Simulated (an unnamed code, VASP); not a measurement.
## KZn3: VASP beside the unnamed code

```
CELL_PARAMETERS angstrom
4.23913 0.00000 0.00000
0.00000 4.23913 0.00000
0.00000 0.00000 4.19555
ATOMIC_POSITIONS crystal
K 0.00000 0.00000 0.00000
Zn 0.00000 0.50000 0.50000
Zn 0.50000 0.00000 0.50000
Zn 0.50000 0.50000 0.00000
```

Alike in both runs: task single point; functional PBE; k mesh 4 × 4 × 4; occupations gaussian, width 0.1 eV; no spin polarisation.

|  | VASP | unnamed code |
| --- | --- | --- |
| version | VASP 6.6.1 | unnamed code |
| potentials or method | VASP PAW PBE potentials, release 64 (K_sv, Zn) | scalar-relativistic, plane waves, PAW |
| plane-wave cutoff (eV) | 520 | 420 |
| valence electrons in the cell | 45 | 45 |

|  | VASP | unnamed code | unnamed code less VASP |
| --- | --- | --- | --- |
| gap on the k mesh at the Fermi level (eV) | none | none | - |
| pressure (GPa) | 10.2 | 10.0 | -0.25 |

A gap of «none» marks a metal or a gap that the smearing closes. The functional is the same, so the differences come from potentials, cutoffs and numerics.

The k mesh is coarse, so the values compare programs but aren't converged.

Run times:

|  | VASP | unnamed code |
| --- | --- | --- |
| wall time | not given | 1.3 s |
| run on | 1 core | 1 thread |
| processor | AMD EPYC 9R45 (Zen 5) | Intel Xeon 6975P-C (Granite Rapids) |
| launch command | `mpirun -np 1 vasp_std > vasp.out` | `dft run input.yaml --threads 1 --pin off --max-ram 2560MiB --backend cpu --events-out ev --progress --plain --runs-dir out` |

Each run was timed once on a shared host, so it is rough. A run may also have computed things that aren't shown. The unnamed code was a development build. These times show the scale of the cost.
